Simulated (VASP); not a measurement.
# SiNi (Pnma) in VASP: relaxation of cell and atoms with PBEsol

Aim: the relaxation of cell and atoms of SiNi with PBEsol.

Program: VASP 6.6.1. These are calculated values, not measurements. Logs are shortened: lines on timing, memory, paths and dates and some standing lists are left out, and cuts for length are marked.

## (1) The cell of the first run

It takes space group Pnma (No. 62, orthorhombic). Conventional cell: a = 5.180 Å, b = 3.356 Å, c = 5.598 Å, α = 90.00°, β = 90.00°, γ = 90.00°. Within 3.0 Å of Ni (site symmetry m) lie 6 Si at 2.27 to 2.43 Å and 4 Ni at 2.68 to 2.70 Å. Within 3.0 Å of Si (site symmetry m) lie 6 Ni at 2.27 to 2.43 Å and 2 Si at 2.76 Å.

## (2) Relaxation of cell and atoms, PBEsol

The input, INCAR:

```
SYSTEM = SiNi
  PREC = Accurate
  ENCUT = 600
  EDIFF = 1E-7
  ISMEAR = 0
  SIGMA = 0.1
  LREAL = .FALSE.
  LASPH = .TRUE.
  NELM = 120
  ALGO = Normal
  ISIF = 3
  LWAVE = .FALSE.
  LCHARG = .FALSE.
  GGA = PS
  IBRION = 2
  NSW = 80
  EDIFFG = -0.01
  GGA_COMPAT = .FALSE.
  NELMIN = 4
```

The input, KPOINTS:

```
Automatic mesh
0
G
  8 10 6
  0 0 0
```

The input, POSCAR:

```
SiNi
1.0
    5.1803314351      0.0000000000      0.0000000000
    0.0000000000      3.3555103496      0.0000000000
    0.0000000000      0.0000000000      5.5982685951
Ni Si
4 4
Direct
    0.9929865347      0.7500000000      0.1888713161
    0.0070134653      0.2500000000      0.8111286839
    0.5070134653      0.2500000000      0.6888713161
    0.4929865347      0.7500000000      0.3111286839
    0.8116425490      0.7500000000      0.5883967038
    0.1883574510      0.2500000000      0.4116032962
    0.6883574510      0.2500000000      0.0883967038
    0.3116425490      0.7500000000      0.9116032962
```

Potentials or basis: VASP PAW PBE potentials, release 64 (Ni, Si).

Command:

```bash
> cat potpaw_PBE.64/Ni/POTCAR potpaw_PBE.64/Si/POTCAR > POTCAR
> mpirun -np 1 vasp_std > vasp.out
```

OUTCAR:

```text
SYSTEM = SiNi
   PREC = Accurate
   ENCUT = 600
   EDIFF = 1E-7
   ISMEAR = 0
   LREAL = .FALSE.
   LASPH = .TRUE.
   NELM = 120
   ISIF = 3
   GGA = PS
   IBRION = 2
   NSW = 80
   EDIFFG = -0.01
   NELMIN = 4

 ion  position               nearest neighbor table
   1  0.993  0.750  0.189-   8 2.27   6 2.32   6 2.32   7 2.37   7 2.37   5 2.43   4 2.68   4 2.68
                             2 2.70   2 2.70
   2  0.007  0.250  0.811-   7 2.27   5 2.32   5 2.32   8 2.37   8 2.37   6 2.43   3 2.68   3 2.68
                             1 2.70   1 2.70
   3  0.507  0.250  0.689-   6 2.27   8 2.32   8 2.32   5 2.37   5 2.37   7 2.43   2 2.68   2 2.68
                             4 2.70   4 2.70
   4  0.493  0.750  0.311-   5 2.27   7 2.32   7 2.32   6 2.37   6 2.37   8 2.43   1 2.68   1 2.68
                             3 2.70   3 2.70
   5  0.812  0.750  0.588-   4 2.27   2 2.32   2 2.32   3 2.37   3 2.37   1 2.43   6 2.76   6 2.76

   6  0.188  0.250  0.412-   3 2.27   1 2.32   1 2.32   4 2.37   4 2.37   2 2.43   5 2.76   5 2.76

   7  0.688  0.250  0.088-   2 2.27   4 2.32   4 2.32   1 2.37   1 2.37   3 2.43   8 2.76   8 2.76

   8  0.312  0.750  0.912-   1 2.27   3 2.32   3 2.32   2 2.37   2 2.37   4 2.43   7 2.76   7 2.76

  LATTYP: Found a simple orthorhombic cell.
 ALAT       =     3.3555103496
 B/A-ratio  =     1.5438281797
 C/A-ratio  =     1.6683806670

  Lattice vectors:

 A1 = (   0.0000000000,  -3.3555103496,   0.0000000000)
 A2 = (   5.1803314351,   0.0000000000,   0.0000000000)
 A3 = (   0.0000000000,   0.0000000000,   5.5982685951)

Analysis of symmetry for initial positions (statically):
=====================================================================
 Subroutine PRICEL returns:
 Original cell was already a primitive cell.

 Routine SETGRP: Setting up the symmetry group for a
 simple orthorhombic supercell.

 Subroutine GETGRP returns: Found  8 space group operations
 (whereof  2 operations were pure point group operations)
 out of a pool of  8 trial point group operations.

The static configuration has the point symmetry S_2 .
 The point group associated with its full space group is D_2h.

Analysis of symmetry for dynamics (positions and initial velocities):
=====================================================================
 Subroutine PRICEL returns:
 Original cell was already a primitive cell.

 Routine SETGRP: Setting up the symmetry group for a
 simple orthorhombic supercell.

 Subroutine GETGRP returns: Found  8 space group operations
 (whereof  2 operations were pure point group operations)
 out of a pool of  8 trial point group operations.

The dynamic configuration has the point symmetry S_2 .
 The point group associated with its full space group is D_2h.

 Subroutine INISYM returns: Found  8 space group operations
 (whereof  2 operations are pure point group operations),
 and found     1 'primitive' translations

----------------------------------------------------------------------------------------

                                     Primitive cell

  volume of cell :      97.3128

  direct lattice vectors                    reciprocal lattice vectors
     5.180331435  0.000000000  0.000000000     0.193037842  0.000000000  0.000000000
     0.000000000  3.355510350  0.000000000     0.000000000  0.298017260  0.000000000
     0.000000000  0.000000000  5.598268595     0.000000000  0.000000000  0.178626656

  length of vectors
     5.180331435  3.355510350  5.598268595     0.193037842  0.298017260  0.178626656

  position of ions in fractional coordinates (direct lattice)
     0.992986535  0.750000000  0.188871316
     0.007013465  0.250000000  0.811128684
     0.507013465  0.250000000  0.688871316
     0.492986535  0.750000000  0.311128684
     0.811642549  0.750000000  0.588396704
     0.188357451  0.250000000  0.411603296
     0.688357451  0.250000000  0.088396704
     0.311642549  0.750000000  0.911603296

  ion indices of the primitive-cell ions
   primitive index   ion index
                 1           1
                 2           2
                 3           3
                 4           4
                 5           5
                 6           6
                 7           7
                 8           8

----------------------------------------------------------------------------------------

 KPOINTS: Automatic mesh

Automatic generation of k-mesh.
 Grid dimensions read from file:
 generate k-points for:    8   10    6

 Generating k-lattice:

  Cartesian coordinates                     Fractional coordinates (reciprocal lattice)
     0.024129730  0.000000000  0.000000000     0.125000000  0.000000000  0.000000000
     0.000000000  0.029801726  0.000000000     0.000000000  0.100000000  0.000000000
     0.000000000  0.000000000  0.029771109     0.000000000  0.000000000  0.166666667

  Length of vectors
     0.024129730  0.029801726  0.029771109

  Shift w.r.t. Gamma in fractional coordinates (k-lattice)
     0.000000000  0.000000000  0.000000000

 Subroutine IBZKPT returns following result:
 ===========================================

 Found    120 irreducible k-points:

 Following reciprocal coordinates:
            Coordinates               Weight
  0.000000  0.000000  0.000000      1.000000
  0.125000  0.000000  0.000000      2.000000
  0.250000  0.000000  0.000000      2.000000
  0.375000  0.000000  0.000000      2.000000
  0.500000  0.000000  0.000000      1.000000
  0.000000  0.100000  0.000000      2.000000
[... 16 lines left out ...]
  0.250000  0.400000  0.000000      4.000000
  0.375000  0.400000  0.000000      4.000000
 [... further k-points ...]
   k-points           NKPTS =    120   k-points in BZ     NKDIM =    120   number of bands    NBANDS=     33
   number of dos      NEDOS =    301   number of ions     NIONS =      8
   total plane-waves  NPLWV =  56448
   dimension x,y,z NGX =    42 NGY =   28 NGZ =   48
   dimension x,y,z NGXF=    84 NGYF=   56 NGZF=   96
   ions per type =               4   4
   NGX,Y,Z   is equivalent  to a cutoff of  13.48, 13.87, 14.25 a.u.
   NGXF,Y,Z  is equivalent  to a cutoff of  26.96, 27.74, 28.51 a.u.
 SYSTEM =  SiNi
   PREC   = accura    normal or accurate (medium, high low for compatibility)
   ISTART =      0    job   : 0-new  1-cont  2-samecut
   ICHARG =      2    charge: 1-file 2-atom 10-const
   ISPIN  =      1    spin polarized calculation?
   LNONCOLLINEAR =      F non collinear calculations
   LSORBIT =      F    spin-orbit coupling
   LASPH  =      T    aspherical Exc in radial PAW
   ENCUT  =  600.0 eV  44.10 Ry    6.64 a.u.  10.35  6.70 11.18*2*pi/ulx,y,z
   NELM   =    120;   NELMIN=  4; NELMDL= -5     # of ELM steps
   EDIFF  = 0.1E-06   stopping-criterion for ELM
   LREAL  =      F    real-space projection
   EDIFFG = -.1E-01   stopping-criterion for IOM
   NSW    =     80    number of steps for IOM
   IBRION =      2    ionic relax: 0-MD 1-quasi-New 2-CG
   NFREE  =      1    steps in history (QN), initial steepest desc. (CG)
   ISIF   =      3    stress and relaxation
   ISYM   =      2    0-nonsym 1-usesym 2-fastsym
   POTIM  = 0.5000    time-step for ionic-motion
   TEBEG  =    0.0;   TEEND  =   0.0 temperature during run
   PSTRESS=    0.0 pullay stress
   NELECT =      56.0000    total number of electrons
   NUPDOWN=      -1.0000    fix difference up-down
   EMIN   =  10.00;   EMAX   =-10.00  energy-range for DOS
   EFERMI =   0.00;   METHOD = LEGACY
   ISMEAR =     0;   SIGMA  =   0.10  broadening in eV -4-tet -1-fermi 0-gaus
   EFERMI_NEDOS =   21; number of points for ismear=-14 and -15
   IALGO  =     38    algorithm
   IMIX   =      4    mixing-type and parameters
     AMIX     =   0.40;   BMIX     =  1.00
     AMIX_MAG =   1.60;   BMIX_MAG =  1.00
  volume/ion in A,a.u.               =      12.16        82.09
  Fermi-wavevector in a.u.,A,eV,Ry     =   1.361698  2.573237 25.228224  1.854222
  Thomas-Fermi vector in A             =   2.488252
   LORBIT       =      0    0 simple, 1 ext, 2 COOP (PROOUT), +10 PAW based schemes
   GGA     = PS    functional components
   LHFCALC =     F    Hartree Fock is set to
   AEXX    =    0.0000 exact exchange contribution
   IVDW    =     0    specifies the selected vdW correction
   LEPSILON=     F    determine dielectric tensor
   LRPA    =     F    only Hartree local field effects (RPA)
 conjugate gradient relaxation of ions
 non-spin polarized calculation
 Gauss-broadening in eV      SIGMA  =   0.10
  energy-cutoff  :      600.00
  volume of cell :       97.31
 maximum number of plane-waves:      3280
 NGX is ok and might be reduce to    42
   NGX = 21   NGY = 13   NGZ = 23

--------------------------------------- Ionic step        1  -------------------------------------------

 number of electron      56.0000018 magnetization

 Free energy of the ion-electron system (eV)
  ---------------------------------------------------
  ext. energy  EPLUGINS =         0.00000000
  ---------------------------------------------------
  free energy    TOTEN  =       -52.18490448 eV

  energy without entropy =      -52.17423387  energy(sigma->0) =      -52.17956917

------------------------ aborting loop because EDIFF is reached ----------------------------------------

  FORCE on cell =-STRESS in cart. coord.  units (eV):
  Direction    XX          YY          ZZ          XY          YZ          ZX
  --------------------------------------------------------------------------------------
  -------------------------------------------------------------------------------------
  Total       -3.2594210     -2.1691134     -2.8275857      0.0000000      0.0000000      0.0000000
  in kB      -53.6637703    -35.7127240    -46.5539463      0.0000000      0.0000000      0.0000000
  external PRESSURE =     -45.3101468 kB  Pullay stress =       0.0000000 kB
[... 107 lines left out ...]
  FREE ENERGIE OF THE ION-ELECTRON SYSTEM (eV)
  ---------------------------------------------------
  free  energy   TOTEN  =       -52.2386755962 eV

  energy  without entropy=      -52.2291378876  energy(sigma->0) =      -52.23390674

[... ionic steps 4 to 7 ...]

--------------------------------------- Ionic step        8  -------------------------------------------

 number of electron      56.0000011 magnetization

------------------------ aborting loop because EDIFF is reached ----------------------------------------

  FORCE on cell =-STRESS in cart. coord.  units (eV):
  Direction    XX          YY          ZZ          XY          YZ          ZX
  --------------------------------------------------------------------------------------
  -------------------------------------------------------------------------------------
  Total        0.3421257      0.2127895      0.0919240      0.0000000      0.0000000      0.0000000
  in kB        5.8092139      3.6131167      1.5608483      0.0000000      0.0000000      0.0000000
  external PRESSURE =       3.6610597 kB  Pullay stress =       0.0000000 kB
[... 69 lines left out ...]
  energy  without entropy=      -52.2651758730  energy(sigma->0) =      -52.26877967

--------------------------------------- Ionic step       10  -------------------------------------------

 number of electron      56.0000013 magnetization

 Free energy of the ion-electron system (eV)
  ---------------------------------------------------
  ext. energy  EPLUGINS =         0.00000000
  ---------------------------------------------------
  free energy    TOTEN  =       -52.27266941 eV

  energy without entropy =      -52.26536982  energy(sigma->0) =      -52.26901961

 E-fermi :  10.6789     XC(G=0): -12.4504

 val. band max:       10.6513419332   @ k =   0.0000   0.0000   0.3333
 cond. band min:      10.6959149696   @ k =   0.1250   0.4000   0.0000
 fundamental gap:      0.0445730364
 Fermi energy:        10.6789370377

 k-point     1 :       0.0000    0.0000    0.0000
  band No.  band energies     occupation
      1      -2.5206      2.00000
      2       0.9755      2.00000
      3       2.1696      2.00000
      4       2.8227      2.00000
      5       4.0210      2.00000
      6       4.5453      2.00000
[... 853 lines left out ...]
     32      11.9063      0.00000
     33      13.2515      0.00000

 [... further k-points ...]
[... 5 lines left out ...]
  --------------------------------------------------------------------------------------
  -------------------------------------------------------------------------------------
  Total       -0.0005740      0.0556259     -0.0507492      0.0000000      0.0000000      0.0000000
  in kB       -0.0097306      0.9429910     -0.8603185      0.0000000      0.0000000      0.0000000
  external PRESSURE =       0.0243139 kB  Pullay stress =       0.0000000 kB
[... 23 lines left out ...]
  FREE ENERGIE OF THE ION-ELECTRON SYSTEM (eV)
  ---------------------------------------------------
  free  energy   TOTEN  =       -52.2726694057 eV

  energy  without entropy=      -52.2653698186  energy(sigma->0) =      -52.26901961

 reached required accuracy - stopping structural energy minimisation
```

It took 25 min on 1 thread of Intel Xeon 6975P-C (Granite Rapids), shared host; peak memory 0.5 GiB.

What came out:

```yaml
Free_energy: -52.2727 eV
Relaxed_volume: 11.81 Å³/atom
Relaxed_cell: a = 5.094 Å, b = 3.352 Å, c = 5.535 Å, α = 90.00°, β = 90.00°, γ = 90.00°
Space_group_after_relaxing_to_0.1_Å: Pnma (No. 62)
Energy_gained_by_relaxing: 11.0 meV/atom
Ionic_steps: 10
Pressure_after_relaxing: 0.0 GPa
Largest_force_after_relaxing: 0.007 eV/Å
Band_gap_on_the_k_mesh: zero (bands 28 and 29 overlap by 1.87 eV)
```

Forces on the atoms (eV/Å):
```
Ni   0.001  0.000  0.000
Ni  -0.001  0.000  0.000
Ni  -0.001  0.000  0.000
Ni   0.001  0.000  0.000
Si   0.004  0.000  0.006
Si  -0.004  0.000 -0.006
Si  -0.004  0.000  0.006
Si   0.004  0.000 -0.006
```

Stress tensor (GPa, compression positive):
```
 0.00  0.00  0.00
 0.00  0.09  0.00
 0.00  0.00 -0.09
```

Step by step:
```csv
step,energy change (eV),largest force (eV/Å),pressure (GPa),volume (Å³)
1,0.0000,0.4075,-4.53,97.31
2,-0.0304,0.3070,4.99,92.55
3,-0.0538,0.3559,1.01,94.40
4,-0.0770,0.1578,0.49,94.52
5,-0.0832,0.1642,0.14,94.61
6,-0.0866,0.0459,-0.39,94.79
7,-0.0867,0.0279,-0.45,94.82
8,-0.0874,0.0265,0.37,94.36
9,-0.0875,0.0259,0.15,94.48
10,-0.0878,0.0072,0.00,94.51
```

Final structure:
```
Ni Si
1.0
     5.09404    0.00000    0.00000
     0.00000    3.35169    0.00000
     0.00000    0.00000    5.53547
Ni Si
4 4
Direct
  0.99046 0.75000 0.18740
  0.00954 0.25000 0.81260
  0.50954 0.25000 0.68740
  0.49046 0.75000 0.31260
  0.82128 0.75000 0.58599
  0.17872 0.25000 0.41401
  0.67872 0.25000 0.08599
  0.32128 0.75000 0.91401
```

Levels at points of the mesh, in eV from the Fermi level:
| k point | band 26 | band 27 | band 28 | band 29 | band 30 | band 31 |
| --- | --- | --- | --- | --- | --- | --- |
| (0.00, 0.00, 0.00) | -1.25 | -1.16 | -0.95 | 0.65 | 1.37 | 3.37 |
| (0.50, 0.00, 0.00) | -1.89 | 1.04 | 1.04 | 1.09 | 1.09 | 3.75 |
| (0.00, 0.50, 0.00) | -1.97 | -1.45 | -1.45 | -0.60 | -0.60 | 2.07 |
| (0.50, 0.50, 0.00) | -1.75 | -1.75 | -1.75 | 0.51 | 0.51 | 0.51 |
| (0.00, 0.00, 0.50) | -1.43 | -0.21 | -0.21 | 0.89 | 0.89 | 3.37 |
| (0.50, 0.00, 0.50) | -1.01 | 0.82 | 0.82 | 2.35 | 2.35 | 2.71 |
| (0.00, 0.50, 0.50) | -2.05 | -1.73 | -1.73 | 0.18 | 0.18 | 1.39 |
| (0.50, 0.50, 0.50) | -1.94 | -1.94 | -1.94 | 2.65 | 2.65 | 2.65 |

Caveat: the PAW data sets were made with another functional, which shifts forces and pressure a little. Spin polarisation is off, so any magnetic state and its effect on volume and gap are missing.
